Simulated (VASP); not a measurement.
# K in VASP: single point with PBE

Aim: the single point of K with PBE.

Everything below comes from runs of VASP 6.6.1. Logs are shortened: lines on timing, memory, paths and dates and some standing lists are left out, and cuts for length are marked.

## Step 1: The cell of the first run

The cell holds a sublattice, 1 atom: a = 6.407 Å, b = 6.407 Å, c = 6.725 Å, α = 102.47°, β = 102.47°, γ = 91.32°.

## Step 2: Single point, PBE

Contents of INCAR:

```
PREC     = Accurate       # precision mode
ENCUT    = 400            # plane-wave cutoff, eV
EDIFF    = 1E-6           # SCF threshold, eV
ISMEAR   = 0              # smearing method
SIGMA    = 0.1            # smearing width, eV
LREAL    = False          # projectors in reciprocal space
LASPH    = True           # aspherical terms in the spheres
NELM     = 120            # most SCF steps
ALGO     = Normal         # electronic algorithm
ISIF     = 2              # what is computed and relaxed
LWAVE    = False          # write WAVECAR
LCHARG   = False          # write CHGCAR
GGA      = PE             # functional
NBANDS   = 10             # bands
GGA_COMPAT= False
```

Contents of KPOINTS:

```
Automatic mesh
0
Gamma
  4 4 4
```

Contents of POSCAR:

```
K
1.0
    4.4782351004     -4.5822845957      0.0000000000
    4.4782351004      4.5822845957      0.0000000000
   -2.0781050948      0.0000000000      6.3961029177
K
1
Direct
    0.9781835000      0.9781835000      0.1119920900
```

Potentials or basis: VASP PAW PBE potentials, release 64 (K_sv).

On the command line:

```console
$ cat potpaw_PBE.64/K_sv/POTCAR > POTCAR
$ mpirun -np 1 vasp_std > vasp.out
```

OUTCAR:

```text
PREC = Accurate
   ENCUT = 400
   EDIFF = 1E-6
   ISMEAR = 0
   LREAL = False
   LASPH = True
   NELM = 120
   ISIF = 2
   GGA = PE

 ion  position               nearest neighbor table
   1  0.978  0.978  0.112-

  LATTYP: Found a base centered monoclinic cell.
 ALAT       =     8.9564702008
 B/A-ratio  =     1.0232344870
 C/A-ratio  =     0.7508789734
 COS(beta)  =    -0.3090015648

  Lattice vectors:

 A1 = (   4.4782351004,  -4.5822845957,   0.0000000000)
 A2 = (   4.4782351004,   4.5822845957,   0.0000000000)
 A3 = (  -2.0781050948,   0.0000000000,   6.3961029177)

Analysis of symmetry for initial positions (statically):
=====================================================================
 Subroutine PRICEL returns:
 Original cell was already a primitive cell.

 Routine SETGRP: Setting up the symmetry group for a
 base centered monoclinic supercell.

 Subroutine GETGRP returns: Found  4 space group operations
 (whereof  2 operations were pure point group operations)
 out of a pool of  4 trial point group operations.

The static configuration has the point symmetry C_1h.
 The point group associated with its full space group is C_2h.

Analysis of symmetry for dynamics (positions and initial velocities):
=====================================================================
 Subroutine PRICEL returns:
 Original cell was already a primitive cell.

 Routine SETGRP: Setting up the symmetry group for a
 base centered monoclinic supercell.

 Subroutine GETGRP returns: Found  4 space group operations
 (whereof  2 operations were pure point group operations)
 out of a pool of  4 trial point group operations.

The dynamic configuration has the point symmetry C_1h.
 The point group associated with its full space group is C_2h.

 Subroutine INISYM returns: Found  4 space group operations
 (whereof  2 operations are pure point group operations),
 and found     1 'primitive' translations

----------------------------------------------------------------------------------------

                                     Primitive cell

  volume of cell :     262.5031

  direct lattice vectors                    reciprocal lattice vectors
     4.478235100 -4.582284596  0.000000000     0.111651128 -0.109115876  0.036275648
     4.478235100  4.582284596  0.000000000     0.111651128  0.109115876  0.036275648
    -2.078105095  0.000000000  6.396102918     0.000000000  0.000000000  0.156345202

  length of vectors
     6.407177361  6.407177361  6.725225150     0.160275299  0.160275299  0.156345202

[... 82 lines left out ...]
   NFREE  =      0    steps in history (QN), initial steepest desc. (CG)
   ISIF   =      2    stress and relaxation
   ISYM   =      2    0-nonsym 1-usesym 2-fastsym
   POTIM  = 0.5000    time-step for ionic-motion
   TEBEG  =    0.0;   TEEND  =   0.0 temperature during run
   PSTRESS=    0.0 pullay stress
   NELECT =       9.0000    total number of electrons
   NUPDOWN=      -1.0000    fix difference up-down
   EMIN   =  10.00;   EMAX   =-10.00  energy-range for DOS
   EFERMI =   0.00;   METHOD = LEGACY
   ISMEAR =     0;   SIGMA  =   0.10  broadening in eV -4-tet -1-fermi 0-gaus
   EFERMI_NEDOS =   21; number of points for ismear=-14 and -15
   IALGO  =     38    algorithm
   IMIX   =      4    mixing-type and parameters
     AMIX     =   0.40;   BMIX     =  1.00
     AMIX_MAG =   1.60;   BMIX_MAG =  1.00
  volume/ion in A,a.u.               =     262.50      1771.46
  Fermi-wavevector in a.u.,A,eV,Ry     =   0.531836  1.005024  3.848398  0.282849
  Thomas-Fermi vector in A             =   1.555044
   LORBIT       =      0    0 simple, 1 ext, 2 COOP (PROOUT), +10 PAW based schemes
   GGA     = PE    functional components
   LHFCALC =     F    Hartree Fock is set to
   AEXX    =    0.0000 exact exchange contribution
   IVDW    =     0    specifies the selected vdW correction
   LEPSILON=     F    determine dielectric tensor
   LRPA    =     F    only Hartree local field effects (RPA)
 non-spin polarized calculation
 Gauss-broadening in eV      SIGMA  =   0.10
  energy-cutoff  :      400.00
  volume of cell :      262.50
 maximum number of plane-waves:      4799
 NGX is ok and might be reduce to    42

 number of electron       9.0000000 magnetization

 Free energy of the ion-electron system (eV)
  ---------------------------------------------------
  ext. energy  EPLUGINS =         0.00000000
  ---------------------------------------------------
  free energy    TOTEN  =        -0.45286075 eV

  energy without entropy =       -0.44338060  energy(sigma->0) =       -0.44812068

 E-fermi :  -1.6022     XC(G=0):  -3.2749

 val. band max:       -1.6167736492   @ k =   0.2500   0.0000   0.5000
 cond. band min:      -1.5598727990   @ k =   0.5000   0.0000   0.2500
 fundamental gap:      0.0569008502
 Fermi energy:        -1.6021815215

 k-point     1 :       0.0000    0.0000    0.0000
  band No.  band energies     occupation
      1     -34.6862      2.00000
      2     -18.1521      2.00000
      3     -18.1449      2.00000
      4     -18.1447      2.00000
      5      -2.4440      2.00000
      6       0.7978      0.00000
      7       0.8296      0.00000
      8       1.2392      0.00000
      9       1.4859      0.00000
     10       1.4943      0.00000
[... 287 lines left out ...]
 k-point    24 :       0.5000    0.5000    0.5000
  band No.  band energies     occupation
      1     -34.6862      2.00000
      2     -18.1523      2.00000
      3     -18.1455      2.00000
      4     -18.1453      2.00000
      5      -0.4855      0.00000
      6      -0.2799      0.00000
      7       0.0910      0.00000
      8       0.2368      0.00000
      9       0.4153      0.00000
     10       0.5401      0.00000

------------------------ aborting loop because EDIFF is reached ----------------------------------------

  FORCE on cell =-STRESS in cart. coord.  units (eV):
  Direction    XX          YY          ZZ          XY          YZ          ZX
  --------------------------------------------------------------------------------------
  -------------------------------------------------------------------------------------
  Total       -0.5981808     -0.5771163     -0.4256799      0.0000000      0.0000000      0.0352736
  in kB       -3.6509733     -3.5224069     -2.5981205      0.0000000      0.0000000      0.2152913
  external PRESSURE =      -3.2571669 kB  Pullay stress =       0.0000000 kB

 VOLUME and BASIS-vectors are now :
 -----------------------------------------------------------------------------
  energy-cutoff  :      400.00
  volume of cell :      262.50
      direct lattice vectors                 reciprocal lattice vectors
     4.478235100 -4.582284596  0.000000000     0.111651128 -0.109115876  0.036275648
     4.478235100  4.582284596  0.000000000     0.111651128  0.109115876  0.036275648
    -2.078105095  0.000000000  6.396102918     0.000000000  0.000000000  0.156345202

 POSITION                                       TOTAL-FORCE (eV/Angst)
 -----------------------------------------------------------------------------------
      8.52834      0.00000      0.71631        -0.000000      0.000000      0.000000
 -----------------------------------------------------------------------------------
    total drift:                                0.000011     -0.000000      0.000016

  FREE ENERGIE OF THE ION-ELECTRON SYSTEM (eV)
  ---------------------------------------------------
  free  energy   TOTEN  =        -0.4528607543 eV

  energy  without entropy=       -0.4433805982  energy(sigma->0) =       -0.44812068
```

OSZICAR:

```text
N       E                     dE             d eps       ncg     rms          rms(c)
DAV:   1     0.284067303138E+02    0.28407E+02   -0.26999E+03   568   0.454E+02
DAV:   2     0.193564882904E+01   -0.26471E+02   -0.26331E+02   520   0.121E+02
DAV:   3    -0.397330715393E+00   -0.23330E+01   -0.23287E+01   918   0.241E+01
DAV:   4    -0.441017482874E+00   -0.43687E-01   -0.43655E-01   618   0.316E+00
DAV:   5    -0.441708331277E+00   -0.69085E-03   -0.69055E-03   806   0.318E-01    0.426E-01
DAV:   6    -0.445793937281E+00   -0.40856E-02   -0.16934E-03   598   0.170E-01    0.268E-01
DAV:   7    -0.451246860095E+00   -0.54529E-02   -0.77252E-03   554   0.356E-01    0.796E-02
DAV:   8    -0.452605485065E+00   -0.13586E-02   -0.23043E-03   640   0.134E-01    0.127E-02
DAV:   9    -0.452777510137E+00   -0.17203E-03   -0.24255E-04   736   0.470E-02    0.910E-03
DAV:  10    -0.452856969618E+00   -0.79459E-04   -0.14831E-04   556   0.296E-02    0.333E-03
DAV:  11    -0.452858627474E+00   -0.16579E-05   -0.12968E-05   698   0.106E-02    0.227E-03
DAV:  12    -0.452860554707E+00   -0.19272E-05   -0.49945E-06   588   0.626E-03    0.137E-03
DAV:  13    -0.452860754307E+00   -0.19960E-06   -0.35646E-07   626   0.214E-03
   1 F= -.45286075E+00 E0= -.44812068E+00  d E =-.948016E-02
```

stdout:

```text
POSCAR found type information on POSCAR K
 POSCAR found :  1 types and       1 ions
 scaLAPACK will be used
 LDA part: xc-table for (Slater+PW92), standard interpolation
 POSCAR, INCAR and KPOINTS ok, starting setup
 FFT: planning ... GRIDC
 FFT: planning ... GRID_SOFT
 FFT: planning ... GRID
 WAVECAR not read
 entering main loop
```

Wall time 32 s (1 thread of Intel Xeon Platinum 8375C at 2.90GHz (Ice Lake), shared host); peak memory 0.27 GiB.

Results:

* Free energy: -0.4529 eV
* Pressure: -0.3 GPa
* Band gap on the k mesh: zero (an odd number of electrons rules out a gap without spin polarisation)

Stress tensor (GPa, compression positive):
```
-0.37  0.00  0.02
 0.00 -0.35  0.00
 0.02  0.00 -0.26
```

The gap in the log of VASP goes by the Fermi energy; the results here count the filled bands.